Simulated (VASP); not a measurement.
# Mn (Fm-3m) in VASP: further runs

The runs below take Mn through single point, with PBE.

Everything below comes from runs of VASP 6.6.1. Logs are shortened: lines on timing, memory, paths and dates and some standing lists are left out, and cuts for length are marked.

**1. The cell of the first run**

It takes space group Fm-3m (No. 225, cubic). The conventional cell has a = 3.444 Å, b = 3.444 Å, c = 3.444 Å, α = 90.00°, β = 90.00°, γ = 90.00°. Mn (site symmetry m-3m) has 12 Mn at 2.44 Å within 3.2 Å.

This isn't the form of Mn at room conditions, which is a 58-atom cubic cell.

**2. Single point, PBE, collinear spin, ferromagnetic start (10.21 Å³/atom)**

Input file INCAR:

```
SYSTEM = Mn
  ALGO = Normal
  EDIFF = 1E-6
  ENCUT = 520
  GGA = PE
  ISIF = 2
  ISMEAR = -1
  ISPIN = 2
  LASPH = .True.
  LCHARG = .False.
  LMAXMIX = 4
  LORBIT = 11
  LREAL = .False.
  LWAVE = .False.
  MAGMOM = 4
  NBANDS = 16
  NELM = 150
  PREC = Accurate
  SIGMA = 0.08
```

Input file KPOINTS:

```
k-points
0
Gamma
  16 16 16
  0 0 0
```

Input file POSCAR:

```
Mn
1.0
    0.0000000000      1.7221107834      1.7221107834
    1.7221107834      0.0000000000      1.7221107834
    1.7221107834      1.7221107834      0.0000000000
Mn
1
Direct
    0.0000000000      0.0000000000      0.0000000000
```

Potentials or basis: VASP PAW PBE potentials, release 64 (Mn_pv).

Launch:

```
$ cat potpaw_PBE.64/Mn_pv/POTCAR > POTCAR
$ mpirun -np 1 vasp_std > vasp.out
```

OUTCAR:

```text
SYSTEM = Mn
   EDIFF = 1E-6
   ENCUT = 520
   GGA = PE
   ISIF = 2
   ISMEAR = -1
   ISPIN = 2
   LASPH = .True.
   LORBIT = 11
   LREAL = .False.
   NELM = 150
   PREC = Accurate

 ion  position               nearest neighbor table
   1  0.000  0.000  0.000-

  LATTYP: Found a face centered cubic cell.
 ALAT       =     3.4442215668

  Lattice vectors:

 A1 = (   0.0000000000,   1.7221107834,   1.7221107834)
 A2 = (   1.7221107834,   0.0000000000,   1.7221107834)
 A3 = (   1.7221107834,   1.7221107834,   0.0000000000)

Analysis of symmetry for initial positions (statically):
=====================================================================
 Subroutine PRICEL returns:
 Original cell was already a primitive cell.

 Routine SETGRP: Setting up the symmetry group for a
 face centered cubic supercell.

 Subroutine GETGRP returns: Found 48 space group operations
 (whereof 48 operations were pure point group operations)
 out of a pool of 48 trial point group operations.

The static configuration has the point symmetry O_h .

Analysis of symmetry for dynamics (positions and initial velocities):
=====================================================================
 Subroutine PRICEL returns:
 Original cell was already a primitive cell.

 Routine SETGRP: Setting up the symmetry group for a
 face centered cubic supercell.

 Subroutine GETGRP returns: Found 48 space group operations
 (whereof 48 operations were pure point group operations)
 out of a pool of 48 trial point group operations.

The dynamic configuration has the point symmetry O_h .

Analysis of structural, dynamic, and magnetic symmetry:
=====================================================================
 Subroutine PRICEL returns:
 Original cell was already a primitive cell.

 Routine SETGRP: Setting up the symmetry group for a
 face centered cubic supercell.

 Subroutine GETGRP returns: Found 48 space group operations
 (whereof 48 operations were pure point group operations)
 out of a pool of 48 trial point group operations.

The overall configuration has the point symmetry O_h .

 Subroutine INISYM returns: Found 48 space group operations
 (whereof 48 operations are pure point group operations),
 and found     1 'primitive' translations

----------------------------------------------------------------------------------------

                                     Primitive cell

  volume of cell :      10.2144

  direct lattice vectors                    reciprocal lattice vectors
     0.000000000  1.722110783  1.722110783    -0.290341368  0.290341368  0.290341368
     1.722110783  0.000000000  1.722110783     0.290341368 -0.290341368  0.290341368
     1.722110783  1.722110783  0.000000000     0.290341368  0.290341368 -0.290341368

  length of vectors
     2.435432426  2.435432426  2.435432426     0.502886000  0.502886000  0.502886000

  position of ions in fractional coordinates (direct lattice)
     0.000000000  0.000000000  0.000000000

  ion indices of the primitive-cell ions
   primitive index   ion index
                 1           1

----------------------------------------------------------------------------------------

 KPOINTS: k-points

Automatic generation of k-mesh.
 Grid dimensions read from file:
 generate k-points for:   16   16   16

 Generating k-lattice:

  Cartesian coordinates                     Fractional coordinates (reciprocal lattice)
    -0.018146335  0.018146335  0.018146335     0.062500000  0.000000000  0.000000000
     0.018146335 -0.018146335  0.018146335     0.000000000  0.062500000  0.000000000
     0.018146335  0.018146335 -0.018146335     0.000000000  0.000000000  0.062500000

  Length of vectors
     0.031430375  0.031430375  0.031430375

  Shift w.r.t. Gamma in fractional coordinates (k-lattice)
     0.000000000  0.000000000  0.000000000

 Subroutine IBZKPT returns following result:
 ===========================================

 Found    145 irreducible k-points:

 Following reciprocal coordinates:
            Coordinates               Weight
  0.000000  0.000000  0.000000      1.000000
  0.062500  0.000000  0.000000      8.000000
  0.125000  0.000000  0.000000      8.000000
  0.187500  0.000000  0.000000      8.000000
  0.250000  0.000000  0.000000      8.000000
  0.312500  0.000000  0.000000      8.000000
[... 16 lines left out ...]
 -0.125000  0.062500  0.000000     24.000000
 -0.062500  0.062500  0.000000     12.000000
 [... further k-points ...]
   k-points           NKPTS =    145   k-points in BZ     NKDIM =    145   number of bands    NBANDS=     16
   number of dos      NEDOS =    301   number of ions     NIONS =      1
   total plane-waves  NPLWV =   5832
   dimension x,y,z NGX =    18 NGY =   18 NGZ =   18
   dimension x,y,z NGXF=    36 NGYF=   36 NGZF=   36
   ions per type =               1
   NGX,Y,Z   is equivalent  to a cutoff of  12.29, 12.29, 12.29 a.u.
   NGXF,Y,Z  is equivalent  to a cutoff of  24.57, 24.57, 24.57 a.u.
 SYSTEM =  Mn
   PREC   = accura    normal or accurate (medium, high low for compatibility)
   ISTART =      0    job   : 0-new  1-cont  2-samecut
   ICHARG =      2    charge: 1-file 2-atom 10-const
   ISPIN  =      2    spin polarized calculation?
   LNONCOLLINEAR =      F non collinear calculations
   LSORBIT =      F    spin-orbit coupling
   LASPH  =      T    aspherical Exc in radial PAW
   ENCUT  =  520.0 eV  38.22 Ry    6.18 a.u.   4.53  4.53  4.53*2*pi/ulx,y,z
   NELM   =    150;   NELMIN=  2; NELMDL= -5     # of ELM steps
   EDIFF  = 0.1E-05   stopping-criterion for ELM
   LREAL  =      F    real-space projection
   EDIFFG = 0.1E-04   stopping-criterion for IOM
   NSW    =      0    number of steps for IOM
   IBRION =     -1    ionic relax: 0-MD 1-quasi-New 2-CG
   NFREE  =      0    steps in history (QN), initial steepest desc. (CG)
   ISIF   =      2    stress and relaxation
   ISYM   =      2    0-nonsym 1-usesym 2-fastsym
   POTIM  = 0.5000    time-step for ionic-motion
   TEBEG  =    0.0;   TEEND  =   0.0 temperature during run
   PSTRESS=    0.0 pullay stress
   NELECT =      13.0000    total number of electrons
   NUPDOWN=      -1.0000    fix difference up-down
   EMIN   =  10.00;   EMAX   =-10.00  energy-range for DOS
   EFERMI =   0.00;   METHOD = LEGACY
   ISMEAR =    -1;   SIGMA  =   0.08  broadening in eV -4-tet -1-fermi 0-gaus
   EFERMI_NEDOS =   21; number of points for ismear=-14 and -15
   IALGO  =     38    algorithm
   IMIX   =      4    mixing-type and parameters
     AMIX     =   0.40;   BMIX     =  1.00
     AMIX_MAG =   1.60;   BMIX_MAG =  1.00
  volume/ion in A,a.u.               =      10.21        68.93
  Fermi-wavevector in a.u.,A,eV,Ry     =   1.774128  3.352615 42.824731  3.147529
  Thomas-Fermi vector in A             =   2.840183
   LORBIT       =     11    0 simple, 1 ext, 2 COOP (PROOUT), +10 PAW based schemes
   GGA     = PE    functional components
   LHFCALC =     F    Hartree Fock is set to
   AEXX    =    0.0000 exact exchange contribution
   IVDW    =     0    specifies the selected vdW correction
   LEPSILON=     F    determine dielectric tensor
   LRPA    =     F    only Hartree local field effects (RPA)
 spin polarized calculation
  energy-cutoff  :      520.00
  volume of cell :       10.21
 maximum number of plane-waves:       291
   NGX =  9   NGY =  9   NGZ =  9

 number of electron      13.0000017 magnetization       0.0011125

 number of electron      13.0000017 magnetization      -0.0000140

 Free energy of the ion-electron system (eV)
  ---------------------------------------------------
  ext. energy  EPLUGINS =         0.00000000
  ---------------------------------------------------
  free energy    TOTEN  =        -8.90549038 eV

  energy without entropy =       -8.87590550  energy(sigma->0) =       -8.89069794

 E-fermi :  11.2424     XC(G=0): -14.3316

 val. band max:       11.2295491480   @ k =  -0.2500   0.3125   0.0625
 cond. band min:      11.2636046666   @ k =  -0.1875   0.1250   0.0000
 fundamental gap:      0.0340555185
 Fermi energy:        11.2424126601

 spin component 1

 k-point     1 :       0.0000    0.0000    0.0000
  band No.  band energies     occupation
      1     -36.3757      1.00000
      2     -36.3757      1.00000
      3     -36.3757      1.00000
      4       2.7075      1.00000
      5      10.0055      1.00000
      6      10.0055      1.00000
[... 8 lines left out ...]
     15      44.7791      0.00000
     16      45.0841      0.00000

 k-point     2 :       0.0625    0.0000    0.0000
  band No.  band energies     occupation
      1     -36.4109      1.00000
      2     -36.3801      1.00000
      3     -36.3801      1.00000
      4       2.8806      1.00000
      5       9.9292      1.00000
      6      10.0610      1.00000
[... 8 lines left out ...]
     15      44.6347      0.00000
     16      45.1016      0.00000
[... 387 lines left out ...]
      5       9.5666      1.00000
      6      10.2987      0.99999
[... 8 lines left out ...]
     15      42.6834      0.00000
     16      44.9610      0.00000

 k-point    24 :      -0.0625    0.0625    0.0000
  band No.  band energies     occupation
      1     -36.4604      1.00000
      2     -36.4002      1.00000
      3     -36.3815      1.00000
      4       3.1632      1.00000
      5       9.7943      1.00000
      6      10.1410      1.00000
[... 8 lines left out ...]
     15      43.7504      0.00000
     16      45.0853      0.00000

 [... further k-points ...]

 spin component 2

 k-point     1 :       0.0000    0.0000    0.0000
  band No.  band energies     occupation
      1     -36.3757      1.00000
      2     -36.3757      1.00000
      3     -36.3757      1.00000
      4       2.7075      1.00000
      5      10.0055      1.00000
      6      10.0055      1.00000
[... 8 lines left out ...]
     15      44.7790      0.00000
     16      45.0841      0.00000

 k-point     2 :       0.0625    0.0000    0.0000
  band No.  band energies     occupation
      1     -36.4109      1.00000
      2     -36.3801      1.00000
      3     -36.3801      1.00000
      4       2.8806      1.00000
      5       9.9292      1.00000
      6      10.0610      1.00000
[... 8 lines left out ...]
     15      44.6347      0.00000
     16      45.1017      0.00000
[... 387 lines left out ...]
      5       9.5666      1.00000
      6      10.2987      0.99999
[... 8 lines left out ...]
     15      42.6834      0.00000
     16      44.9610      0.00000

 k-point    24 :      -0.0625    0.0625    0.0000
  band No.  band energies     occupation
      1     -36.4604      1.00000
      2     -36.4002      1.00000
      3     -36.3816      1.00000
      4       3.1632      1.00000
      5       9.7942      1.00000
      6      10.1410      1.00000
[... 8 lines left out ...]
     15      43.7504      0.00000
     16      45.0853      0.00000

 [... further k-points ...]

------------------------ aborting loop because EDIFF is reached ----------------------------------------

  FORCE on cell =-STRESS in cart. coord.  units (eV):
  Direction    XX          YY          ZZ          XY          YZ          ZX
  --------------------------------------------------------------------------------------
  -------------------------------------------------------------------------------------
  Total        1.0147553      1.0147553      1.0147553      0.0000000     -0.0000000      0.0000000
  in kB      159.1690585    159.1690585    159.1690585      0.0000000     -0.0000000      0.0000000
  external PRESSURE =     159.1690585 kB  Pullay stress =       0.0000000 kB

 VOLUME and BASIS-vectors are now :
 -----------------------------------------------------------------------------
  energy-cutoff  :      520.00
  volume of cell :       10.21
      direct lattice vectors                 reciprocal lattice vectors
     0.000000000  1.722110783  1.722110783    -0.290341368  0.290341368  0.290341368
     1.722110783  0.000000000  1.722110783     0.290341368 -0.290341368  0.290341368
     1.722110783  1.722110783  0.000000000     0.290341368  0.290341368 -0.290341368

 POSITION                                       TOTAL-FORCE (eV/Angst)
 -----------------------------------------------------------------------------------
      0.00000      0.00000      0.00000         0.000000      0.000000      0.000000
 -----------------------------------------------------------------------------------
    total drift:                                0.000000     -0.000000     -0.000000

  FREE ENERGIE OF THE ION-ELECTRON SYSTEM (eV)
  ---------------------------------------------------
  free  energy   TOTEN  =        -8.9054903829 eV

  energy  without entropy=       -8.8759054992  energy(sigma->0) =       -8.89069794

 total charge

# of ion       s       p       d       tot
------------------------------------------
    1        0.448   6.441   5.201  12.090

 magnetization (x)

# of ion       s       p       d       tot
------------------------------------------
    1       -0.000  -0.000   0.000  -0.000
```

It took 48 s on 1 thread of Intel Xeon Platinum 8259CL at 2.50GHz (Skylake/Cascade Lake), shared host; peak memory 0.14 GiB.

Results:

| Item | Value |
| --- | --- |
| Free energy | -8.9055 eV |
| Pressure | 15.9 GPa |
| Net moment | 0.00 μB per cell |
| Valence electrons inside the program's atomic spheres | Mn 12.09 |

Levels at points of the mesh, in eV from the Fermi level:
Spin up:
| k point | band 4 | band 5 | band 6 | band 7 | band 8 | band 9 | band 10 | band 11 |
| --- | --- | --- | --- | --- | --- | --- | --- | --- |
| (0.00, 0.00, 0.00) | -8.53 | -1.24 | -1.24 | -1.24 | 0.58 | 0.58 | 21.73 | 27.89 |
| (0.50, 0.00, 0.00) | -4.80 | -1.37 | -1.37 | 0.56 | 1.84 | 1.84 | 9.62 | 20.55 |
| (0.50, 0.50, 0.00) | -5.06 | -4.21 | 1.80 | 2.17 | 2.17 | 3.74 | 12.91 | 16.48 |
Spin down:
```tsv
k point	band 4	band 5	band 6	band 7	band 8	band 9	band 10	band 11
(0.00, 0.00, 0.00)	-8.53	-1.24	-1.24	-1.24	0.58	0.58	21.73	27.89
(0.50, 0.00, 0.00)	-4.80	-1.37	-1.37	0.56	1.84	1.84	9.62	20.55
(0.50, 0.50, 0.00)	-5.06	-4.21	1.80	2.17	2.17	3.74	12.91	16.48
```

Caveat: the cell stands under pressure.

**3. Single point, PBE, collinear spin, ferromagnetic start (10.48 Å³/atom)**

This run uses another cell than the first one, of 10.48 Å³/atom.

Input file INCAR:

```
PREC = Accurate
ENCUT = 520
EDIFF = 1E-6
ISMEAR = -1
SIGMA = 0.08
LREAL = False
LASPH = True
NELM = 150
ALGO = Normal
ISIF = 2
LWAVE = False
LCHARG = False
ISPIN = 2
MAGMOM = 4
LORBIT = 11
LMAXMIX = 4
GGA = PE
NBANDS = 16
```

Input file KPOINTS:

```
regular mesh
0
Gamma
  16 16 16
```

Input file POSCAR:

```
Mn
1.0
    0.0000000000      1.7370864115      1.7370864115
    1.7370864115      0.0000000000      1.7370864115
    1.7370864115      1.7370864115      0.0000000000
Mn
1
Direct
    0.0000000000      0.0000000000      0.0000000000
```

Potentials or basis: VASP PAW PBE potentials, release 64 (Mn_pv).

Launch:

```
$ cat potpaw_PBE.64/Mn_pv/POTCAR > POTCAR
$ mpirun -np 1 vasp_std > vasp.out
```

It took 51 s on 1 thread of Intel Xeon Platinum 8259CL at 2.50GHz (Skylake/Cascade Lake), shared host; peak memory 0.15 GiB.

Results (log left out):

* Free energy: -8.9250 eV
* Pressure: 7.4 GPa
* Net moment: 0.00 μB per cell
* Valence electrons inside the program's atomic spheres: Mn 12.03

Levels at points of the mesh, in eV from the Fermi level:
Spin up:
```tsv
k point	band 5	band 6	band 7	band 8	band 9	band 10
(0.00, 0.00, 0.00)	-1.19	-1.19	-1.19	0.56	0.56	21.56
(0.50, 0.00, 0.00)	-1.31	-1.31	0.52	1.77	1.77	9.32
(0.50, 0.50, 0.00)	-4.06	1.73	2.09	2.09	3.63	12.58
```
Spin down:
```tsv
k point	band 4	band 5	band 6	band 7	band 8	band 9	band 10	band 11
(0.00, 0.00, 0.00)	-8.42	-1.19	-1.19	-1.19	0.56	0.56	21.56	27.55
(0.50, 0.00, 0.00)	-4.66	-1.31	-1.31	0.52	1.77	1.77	9.32	20.38
(0.50, 0.50, 0.00)	-4.89	-4.06	1.73	2.09	2.09	3.63	12.58	16.18
```

Caveat: the cell stands under pressure.

[end of part 1 of 2]
